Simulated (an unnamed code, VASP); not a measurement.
## Sn: VASP beside the unnamed code

```
Sn
1.0
     0.00000    3.18105    3.18105
     3.18105    0.00000    3.18105
     3.18105    3.18105    0.00000
Sn
2
Direct
  0.50000 0.50000 0.50000
  0.75000 0.75000 0.75000
```

Alike in both runs: task single point; functional LDA; k mesh 12 × 12 × 12; occupations gaussian, width 0.1 eV; no spin polarisation.

|  | VASP | unnamed code |
| --- | --- | --- |
| version | VASP 6.6.1 | unnamed code |
| potentials or method | VASP PAW LDA potentials, release 64 (Sn_d) | scalar-relativistic, plane waves, PAW |
| plane-wave cutoff (eV) | 500 | 420 |
| valence electrons in the cell | 28 | 28 |

VASP gave:

```
gap on the k mesh at the Fermi level (eV) : none
pressure (GPa)                            : 2.7
```

**Question.** What did the unnamed code give for the same quantities?

**Answer.** gap on the k mesh at the Fermi level (eV): none; pressure (GPa): 2.6.

LDA's correlation is that of Perdew and Zunger in VASP and of Perdew and Wang (1992) in the unnamed code. A gap of «none» marks a metal or a gap that the smearing closes.

Run times:

- unnamed code: 9.9 s of wall time on 1 thread (processor not recorded), started by `dft run input.yaml --threads 1 --pin off --max-ram 1331MiB --backend cpu --events-out ev --progress --plain --runs-dir out`.

Each run was timed once on a shared host, so it is rough. A time includes anything else that the run computed. The unnamed code was a development build.
